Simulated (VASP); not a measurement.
# Ca: single point with PBE

The system is Ca.

```
Ca
1.0
     0.00000    2.76033    2.76033
     2.76033    0.00000    2.76033
     2.76033    2.76033    0.00000
Ca
1
Direct
  0.00000 0.00000 0.00000
```

* Program: VASP 6.6.1
* Task: single point
* Functional: PBE
* Potentials or basis: VASP PAW PBE potentials, release 64 (Ca_sv)
* Cutoff: 500 eV
* k mesh: 6 × 6 × 6
* Occupations: fermi-dirac, width 0.02 eV
* Spin: no spin polarisation
* Dipole correction: no
* Further INCAR settings: ALGO = Normal; EDIFF = 1e-06; NBANDS = 11

```
Pressure               : -0.2 GPa
Band gap on the k mesh : zero (bands 5 and 6 overlap by 0.16 eV)
```

Levels at points of the mesh, in eV from the Fermi level:
```csv
k point,band 2,band 3,band 4,band 5,band 6,band 7,band 8,band 9
"(0.00, 0.00, 0.00)",-22.97,-22.97,-22.97,-4.07,2.30,2.30,2.30,3.37
"(0.50, 0.00, 0.00)",-23.11,-22.99,-22.99,-1.03,-0.20,2.18,2.18,4.06
"(0.50, 0.50, 0.00)",-23.10,-23.02,-23.02,-0.50,0.54,0.93,4.05,4.25
```

Run time: 5 s on 1 thread of Intel Xeon 8481C (shared host), peak memory 0.15 GiB.
